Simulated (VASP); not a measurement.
Write the native input for VASP 6.6.1 that does the following.

- Task: single point
- Functional: r2SCAN
- Potentials or basis: VASP PAW PBE potentials, release 64 (Os)
- Cutoff: 520 eV
- k mesh: 14 × 14 × 14
- Occupations: fermi-dirac, width 0.1 eV
- Spin: no spin polarisation
- Dipole correction: no
- Further INCAR settings: ALGO = Normal; EDIFF = 1e-07; NBANDS = 10

The system is Os.

```
CELL_PARAMETERS angstrom
-1.53569 1.53569 1.53569
1.53569 -1.53569 1.53569
1.53569 1.53569 -1.53569
ATOMIC_POSITIONS crystal
Os 0.00000 0.00000 0.00000
```

This isn't the form of Os at room conditions, which is hcp.

These files were run (other wordings do the same):

POSCAR

```
Os
1.0
   -1.5356926492      1.5356926492      1.5356926492
    1.5356926492     -1.5356926492      1.5356926492
    1.5356926492      1.5356926492     -1.5356926492
Os
1
Direct
    0.0000000000      0.0000000000      0.0000000000
```

INCAR.step1

```
SYSTEM = Os
ALGO = Normal
EDIFF = 1E-4
ENCUT = 520
GGA = PE
ISMEAR = -1
LASPH = .True.
LCHARG = .False.
LREAL = .False.
LWAVE = .True.
NBANDS = 10
NELM = 100
PREC = Accurate
SIGMA = 0.1
```

INCAR.step2

```
SYSTEM = Os
ALGO = Normal
EDIFF = 1E-7
ENCUT = 520
ISIF = 2
ISMEAR = -1
ISTART = 1
LASPH = .True.
LCHARG = .False.
LMIXTAU = .True.
LREAL = .False.
LWAVE = .False.
METAGGA = R2SCAN
NBANDS = 10
NELM = 100
PREC = Accurate
SIGMA = 0.1
```

KPOINTS

```
k-points
0
Gamma
  14 14 14
  0 0 0
```

Potentials or basis: VASP PAW PBE potentials, release 64 (Os).

Run with:

```console
$ cat potpaw_PBE.64/Os/POTCAR > POTCAR
$ cp INCAR.step1 INCAR
$ mpirun -np 1 vasp_std > vasp.out
$ cp INCAR.step2 INCAR
$ mpirun -np 1 vasp_std > vasp.out
```

Results of the run:

```json
{
  "Pressure": "1.2 GPa",
  "Band gap on the k mesh": "zero (bands 4 and 5 overlap by 4.47 eV)"
}
```

Caveat: the PAW data sets were made with another functional, which shifts forces and pressure a little; spin-orbit coupling is left out, which moves the levels of the heavy elements.

Wall time 44 s on 1 thread of Oxide Virtual Turin-like Processor, with other jobs on the host, peak memory 0.1 GiB.
